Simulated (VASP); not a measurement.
# AlFe3 (Fm-3m) in VASP: a series of runs, part 2 of 2

VASP 6.6.1. Earlier steps stand in the parts before.

### 3 Single point, r2SCAN, collinear spin (11.36 Å³/atom)

This run uses another cell than the first one, of 11.36 Å³/atom.

Contents of POSCAR:

```
AlFe3
1.0
    0.0000000000      2.8320392999      2.8320392999
    2.8320392999      0.0000000000      2.8320392999
    2.8320392999      2.8320392999      0.0000000000
Al Fe
1 3
Direct
    0.0000000000      0.0000000000      0.0000000000
    0.5000000000      0.5000000000      0.5000000000
    0.2500000000      0.2500000000      0.2500000000
    0.7500000000      0.7500000000      0.7500000000
```

Contents of INCAR.step1:

```
SYSTEM = AlFe3
ALGO = Normal
EDIFF = 1E-4
ENCUT = 520
GGA = PE
ISMEAR = 0
ISPIN = 2
LASPH = .True.
LCHARG = .False.
LMAXMIX = 4
LREAL = .False.
LWAVE = .True.
MAGMOM = -0.13 2.9 2.89 2.89
NBANDS = 26
NELM = 150
PREC = Accurate
SIGMA = 0.1
```

Contents of INCAR.step2:

```
SYSTEM = AlFe3
ALGO = Normal
EDIFF = 1E-6
ENCUT = 520
ISIF = 2
ISMEAR = 0
ISPIN = 2
ISTART = 1
LASPH = .True.
LCHARG = .False.
LMAXMIX = 4
LMIXTAU = .True.
LORBIT = 11
LREAL = .False.
LWAVE = .False.
MAGMOM = -0.13 2.9 2.89 2.89
METAGGA = R2SCAN
NBANDS = 26
NELM = 150
PREC = Accurate
SIGMA = 0.1
```

Contents of KPOINTS:

```
k-points
0
Gamma
  12 12 12
  0 0 0
```

Potentials or basis: VASP PAW PBE potentials, release 64 (Al, Fe).

Run with:

```
$ cat potpaw_PBE.64/Al/POTCAR potpaw_PBE.64/Fe/POTCAR > POTCAR
$ cp INCAR.step1 INCAR
$ mpirun -np 1 vasp_std > vasp.out
$ cp INCAR.step2 INCAR
$ mpirun -np 1 vasp_std > vasp.out
```

OUTCAR:

```text
SYSTEM = AlFe3
   EDIFF = 1E-6
   ENCUT = 520
   ISIF = 2
   ISMEAR = 0
   ISPIN = 2
   ISTART = 1
   LASPH = .True.
   LORBIT = 11
   LREAL = .False.
   METAGGA = R2SCAN
   NELM = 150
   PREC = Accurate

 ion  position               nearest neighbor table
   1  0.000  0.000  0.000-   4 2.45   4 2.45   4 2.45   3 2.45   4 2.45   3 2.45   3 2.45   3 2.45
                             2 2.83   2 2.83   2 2.83   2 2.83   2 2.83   2 2.83
   2  0.500  0.500  0.500-   3 2.45   3 2.45   3 2.45   3 2.45   4 2.45   4 2.45   4 2.45   4 2.45
                             1 2.83   1 2.83   1 2.83   1 2.83   1 2.83   1 2.83
   3  0.250  0.250  0.250-   1 2.45   1 2.45   1 2.45   1 2.45   2 2.45   2 2.45   2 2.45   2 2.45
                             4 2.83   4 2.83   4 2.83   4 2.83   4 2.83   4 2.83
   4  0.750  0.750  0.750-   2 2.45   2 2.45   2 2.45   1 2.45   2 2.45   1 2.45   1 2.45   1 2.45
                             3 2.83   3 2.83   3 2.83   3 2.83   3 2.83   3 2.83

  LATTYP: Found a face centered cubic cell.
 ALAT       =     5.6640785998

  Lattice vectors:

 A1 = (   0.0000000000,   2.8320392999,   2.8320392999)
 A2 = (   2.8320392999,   0.0000000000,   2.8320392999)
 A3 = (   2.8320392999,   2.8320392999,   0.0000000000)

Analysis of symmetry for initial positions (statically):
=====================================================================
 Subroutine PRICEL returns:
 Original cell was already a primitive cell.

 Routine SETGRP: Setting up the symmetry group for a
 face centered cubic supercell.

 Subroutine GETGRP returns: Found 48 space group operations
 (whereof 48 operations were pure point group operations)
 out of a pool of 48 trial point group operations.

The static configuration has the point symmetry O_h .

Analysis of symmetry for dynamics (positions and initial velocities):
=====================================================================
 Subroutine PRICEL returns:
 Original cell was already a primitive cell.

 Routine SETGRP: Setting up the symmetry group for a
 face centered cubic supercell.
[... 173 lines left out ...]

 val. band max:        7.4570109207   @ k =   0.4167   0.3333   0.0000
 cond. band min:       7.4642770074   @ k =  -0.4167   0.4167   0.1667
 fundamental gap:      0.0072660867
 Fermi energy:         7.4626577235

 spin component 1

 k-point     1 :       0.0000    0.0000    0.0000
  band No.  band energies     occupation
      1      -2.8813      1.00000
      2       2.3985      1.00000
      3       2.3985      1.00000
      4       2.8680      1.00000
      5       2.8680      1.00000
      6       2.8680      1.00000
[... 661 lines left out ...]
     24      18.5375      0.00000
     25      18.7100      0.00000

 [... further k-points ...]

 spin component 2

 k-point     1 :       0.0000    0.0000    0.0000
  band No.  band energies     occupation
      1      -3.3532      1.00000
      2       4.6032      1.00000
      3       4.6032      1.00000
      4       4.6032      1.00000
      5       4.8104      1.00000
      6       4.8105      1.00000
[... 661 lines left out ...]
     24      19.3115      0.00000
     25      19.3195      0.00000

 [... further k-points ...]

 [bands above 25 left out]

------------------------ aborting loop because EDIFF is reached ----------------------------------------

  FORCE on cell =-STRESS in cart. coord.  units (eV):
  Direction    XX          YY          ZZ          XY          YZ          ZX
  --------------------------------------------------------------------------------------
  -------------------------------------------------------------------------------------
  Total        2.9100359      2.9100359      2.9100359      0.0000000     -0.0000000     -0.0000000
  in kB      102.6316011    102.6316011    102.6316011      0.0000000     -0.0000000     -0.0000000
  external PRESSURE =     102.6316011 kB  Pullay stress =       0.0000000 kB

 VOLUME and BASIS-vectors are now :
 -----------------------------------------------------------------------------
  energy-cutoff  :      520.00
  volume of cell :       45.43
      direct lattice vectors                 reciprocal lattice vectors
     0.000000000  2.832039300  2.832039300    -0.176551222  0.176551222  0.176551222
     2.832039300  0.000000000  2.832039300     0.176551222 -0.176551222  0.176551222
     2.832039300  2.832039300  0.000000000     0.176551222  0.176551222 -0.176551222

 POSITION                                       TOTAL-FORCE (eV/Angst)
 -----------------------------------------------------------------------------------
      0.00000      0.00000      0.00000         0.000000     -0.000000     -0.000000
      2.83204      2.83204      2.83204         0.000000     -0.000000     -0.000000
      1.41602      1.41602      1.41602        -0.000000     -0.000000     -0.000000
      4.24806      4.24806      4.24806         0.000000      0.000000      0.000000
 -----------------------------------------------------------------------------------
    total drift:                                0.000000     -0.000000      0.000000

  FREE ENERGIE OF THE ION-ELECTRON SYSTEM (eV)
  ---------------------------------------------------
  free  energy   TOTEN  =       -50.3485214815 eV

  energy  without entropy=      -50.3297424220  energy(sigma->0) =      -50.33913195

 total charge

# of ion       s       p       d       tot
------------------------------------------
    1        0.417   0.475   0.000   0.891
    2        0.495   0.589   6.261   7.344
    3        0.479   0.602   6.291   7.371
    4        0.479   0.602   6.291   7.371
--------------------------------------------------
tot          1.870   2.267  18.842  22.978

 magnetization (x)

# of ion       s       p       d       tot
------------------------------------------
    1       -0.015  -0.067   0.000  -0.082
    2       -0.009  -0.070   2.577   2.497
    3        0.009  -0.060   2.474   2.423
    4        0.009  -0.060   2.474   2.423
--------------------------------------------------
tot         -0.007  -0.257   7.526   7.262
```

OUTCAR.step1:

```text
SYSTEM = AlFe3
   EDIFF = 1E-4
   ENCUT = 520
   GGA = PE
   ISMEAR = 0
[... 1600 lines left out ...]
      0.00000      0.00000      0.00000        -0.000000     -0.000000     -0.000000
      2.83204      2.83204      2.83204        -0.000000     -0.000000     -0.000000
      1.41602      1.41602      1.41602         0.000000      0.000000      0.000000
      4.24806      4.24806      4.24806        -0.000000     -0.000000     -0.000000
 -----------------------------------------------------------------------------------
    total drift:                                0.000000     -0.000000      0.000000

  FREE ENERGIE OF THE ION-ELECTRON SYSTEM (eV)
  ---------------------------------------------------
  free  energy   TOTEN  =       -29.2255716191 eV

  energy  without entropy=      -29.2122126392  energy(sigma->0) =      -29.21889213
```

It took 24 min on 1 thread of Oxide Virtual Turin-like, shared host; peak memory 0.25 GiB.

Results:

| Quantity | Value |
| --- | --- |
| Free energy | -50.3485 eV |
| Pressure | 10.3 GPa |
| Band gap on the k mesh | zero (filled and empty bands overlap) |
| Net moment | 7.00 μB per cell |
| Site moments | Al -0.08; Fe +2.50, +2.42 (each value once) μB |
| Valence electrons inside the program's atomic spheres | Al 0.89; Fe 7.34, 7.37 (each value once) |

Caveat: the cell stands under pressure; the PAW data sets were made with another functional, which shifts forces and pressure a little.

### 4 Single point, r2SCAN, collinear spin (11.72 Å³/atom)

This run uses another cell than the first one, of 11.72 Å³/atom.

Contents of POSCAR:

```
AlFe3
1.0
    0.0000000000      2.8618524308      2.8618524308
    2.8618524308      0.0000000000      2.8618524308
    2.8618524308      2.8618524308      0.0000000000
Al Fe
1 3
Direct
    0.0000000000      0.0000000000      0.0000000000
    0.5000000000      0.5000000000      0.5000000000
    0.2500000000      0.2500000000      0.2500000000
    0.7500000000      0.7500000000      0.7500000000
```

Contents of INCAR.step1:

```
SYSTEM = AlFe3
PREC     = Accurate       ! precision mode
ENCUT    = 520            ! plane-wave cutoff, eV
ISMEAR   = 0              ! smearing method
SIGMA    = 0.1            ! smearing width, eV
LREAL    = .False.        ! projectors in reciprocal space
LASPH    = .True.         ! aspherical terms in the spheres
NELM     = 150            ! most SCF steps
ISPIN    = 2              ! spin polarisation
MAGMOM   = -0.13 2.9 2.89 2.89 ! initial moments
LMAXMIX  = 4              ! l up to which the mixer works
NBANDS   = 26             ! bands
GGA      = PE             ! functional
ALGO     = Normal         ! electronic algorithm
EDIFF    = 1E-4           ! SCF threshold, eV
LWAVE    = .True.         ! write WAVECAR
LCHARG   = .False.        ! write CHGCAR
```

Contents of INCAR.step2:

```
SYSTEM = AlFe3
PREC     = Accurate       ! precision mode
ENCUT    = 520            ! plane-wave cutoff, eV
EDIFF    = 1E-7           ! SCF threshold, eV
ISMEAR   = 0              ! smearing method
SIGMA    = 0.1            ! smearing width, eV
LREAL    = .False.        ! projectors in reciprocal space
LASPH    = .True.         ! aspherical terms in the spheres
NELM     = 150            ! most SCF steps
ALGO     = Normal         ! electronic algorithm
ISIF     = 2              ! what is computed and relaxed
LWAVE    = .False.        ! write WAVECAR
LCHARG   = .False.        ! write CHGCAR
ISPIN    = 2              ! spin polarisation
MAGMOM   = -0.13 2.9 2.89 2.89 ! initial moments
LORBIT   = 11             ! projections on sites
LMAXMIX  = 4              ! l up to which the mixer works
METAGGA  = R2SCAN         ! meta-GGA
LMIXTAU  = .True.       
NBANDS   = 26             ! bands
ISTART   = 1
```

Contents of KPOINTS:

```
regular mesh
0
Gamma
  12 12 12
  0 0 0
```

Run with:

```
$ cat potpaw_PBE.64/Al/POTCAR potpaw_PBE.64/Fe/POTCAR > POTCAR
$ cp INCAR.step1 INCAR
$ mpirun -np 1 vasp_std > vasp.out
$ cp INCAR.step2 INCAR
$ mpirun -np 1 vasp_std > vasp.out
```

It took 26 min on 1 thread of Oxide Virtual Turin-like, shared host; peak memory 0.25 GiB.

Results (log left out):

* Free energy: -50.4139 eV
* Pressure: 4.4 GPa
* Net moment: 7.18 μB per cell
* Site moments: Al -0.08; Fe +2.54, +2.50 (each value once) μB
* Valence electrons inside the program's atomic spheres: Al 0.87; Fe 7.28, 7.30 (each value once)

Levels at points of the mesh, in eV from the Fermi level:
Spin up:
| k point | band 15 | band 16 | band 17 | band 18 | band 19 | band 20 |
| --- | --- | --- | --- | --- | --- | --- |
| (0.00, 0.00, 0.00) | -1.72 | -1.72 | 5.50 | 5.50 | 5.50 | 5.75 |
| (0.50, 0.00, 0.00) | -1.54 | -1.54 | -1.04 | 4.35 | 4.35 | 4.59 |
| (0.50, 0.50, 0.00) | -1.32 | -1.32 | -1.25 | -1.25 | -0.88 | 4.37 |
Spin down:
| k point | band 8 | band 9 | band 10 | band 11 | band 12 | band 13 |
| --- | --- | --- | --- | --- | --- | --- |
| (0.00, 0.00, 0.00) | -1.33 | -1.33 | 1.22 | 1.22 | 1.22 | 2.10 |
| (0.50, 0.00, 0.00) | -1.26 | -1.26 | -0.18 | 0.09 | 0.09 | 1.73 |
| (0.50, 0.50, 0.00) | -1.17 | -0.91 | 0.09 | 0.09 | 0.97 | 1.22 |

Caveat: the cell stands under pressure; the PAW data sets were made with another functional, which shifts forces and pressure a little.

### 5 Overview

| cell | gap on the mesh (eV) | pressure (GPa) | moment (μB) |
| --- | --- | --- | --- |
| a = 4.221 Å, angles 60.0°, 4 atoms | none | -11.9 | 7.91 |
| a = 4.005 Å, angles 60.0°, 4 atoms | none | 10.3 | 7.00 |
| a = 4.047 Å, angles 60.0°, 4 atoms | none | 4.4 | 7.18 |

Alike in all rows: task single point; level r2SCAN; potentials or basis VASP PAW PBE potentials, release 64 (Al, Fe); spin collinear; k mesh 12 × 12 × 12; cutoff (eV) 520; smearing gaussian 0.1 eV.

Caveats: the PAW data sets were made with another functional, which shifts forces and pressure a little; the cell stands under pressure (at least some runs); the cell stands under tension (at least some runs).

Total energies depend on the potentials used, so only differences within one code and one set of settings carry meaning.
